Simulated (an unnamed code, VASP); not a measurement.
## PtS2 in VASP and in the unnamed code

File INCAR:

```
ALGO = Normal
EDIFF = 1E-6
ENCUT = 500
GGA = PE
GGA_COMPAT = False
ISIF = 2
ISMEAR = 0
IVDW = 12
LASPH = True
LCHARG = False
LREAL = False
LWAVE = False
NBANDS = 18
NELM = 120
PREC = Accurate
SIGMA = 0.03
```

File KPOINTS:

```
k-points
0
Gamma
  12 12 8
```

POSCAR

```
PtS2
1.0
    3.5832742325      0.0000000000      0.0000000000
   -1.7916371163      3.1032065141      0.0000000000
    0.0000000000      0.0000000000      4.6628322088
Pt S
1 2
Direct
    0.0035773087      0.0000000000      0.0000000000
    0.2936489579      0.6666666667      0.2587415406
    0.6845832412      0.3333333333      0.7412584594
```

Input for the unnamed code:

```yaml
crystal:
  lattice:
    - [3.5832742325, 0.0, 0.0]
    - [-1.7916371163, 3.1032065141, 0.0]
    - [0.0, 0.0, 4.6628322088]
  atoms:
    - { symbol: Pt, position: [0.0035773087, 0.0, 0.0] }
    - { symbol: S, position: [0.2936489579, 0.6666666667, 0.2587415406] }
    - { symbol: S, position: [0.6845832412, 0.3333333333, 0.7412584594] }
basis:
  ecutwfc: 420
kpoints:
  mp_grid: { grid: [12, 12, 8] }
hamiltonian:
  xc: pbe
  pseudopotentials: { kind: paw, paw: { folder: soft_1 } }
  dispersion: d3bj
scf:
  occupations: { method: gaussian, width: 0.03 }
output:
  forces: true
  stress: true
  eigenvalues: true
  write_density: true
  write_potential: true
  elf: true
  volumetric_format: npy
```

Change from the starting cell: mode 4 frozen in at -0.103 Å and mode 6 at -0.039 Å (largest displacements).

Alike in both runs: task single point; functional PBE; dispersion D3(BJ); k mesh 12 × 12 × 8; occupations gaussian, width 0.03 eV; no spin polarisation.

|  | VASP | unnamed code |
| --- | --- | --- |
| version | VASP 6.6.1 | unnamed code |
| potentials or method | VASP PAW PBE potentials, release 64 (Pt, S) | scalar-relativistic, plane waves, PAW |
| plane-wave cutoff (eV) | 500 | 420 |
| valence electrons in the cell | 22 | 30 |

The unnamed code gave:

* gap on the k mesh at the Fermi level (eV): none
* pressure (GPa): 1.3
* traceless stress, the component that is largest in VASP (GPa): 6.36
* rms of the force components (eV/Å): 0.623

Question: What did VASP give for the same quantities?

Answer: gap on the k mesh at the Fermi level (eV): none; pressure (GPa): 0.9; traceless stress, the component that is largest in VASP (GPa): 6.30; rms of the force components (eV/Å): 0.617.

Atom by atom the forces differ by 0.020 eV/Å (rms over components). A gap of «none» marks a metal or a gap that the smearing closes. VASP's potentials hold 22 valence electrons a cell and the unnamed code's 30, so a difference there can come from the potentials and not from the codes.

Neither program's run includes spin-orbit coupling.

How long it took:

|  | VASP | unnamed code |
| --- | --- | --- |
| wall time | not given | 22 s |
| run on | 1 core | 1 thread |
| processor | virtual AMD Turin | AMD EPYC 9R45 (Zen 5) |
| launch command | `mpirun -np 1 vasp_std > vasp.out` | `dft run input.yaml --threads 1 --pin off --max-ram 2048MiB --backend cpu --events-out ev --progress --plain --runs-dir out` |

Each time is that of a single run on a host shared with other jobs, which can slow it. A time includes anything else that the run computed. The unnamed code was a development build.
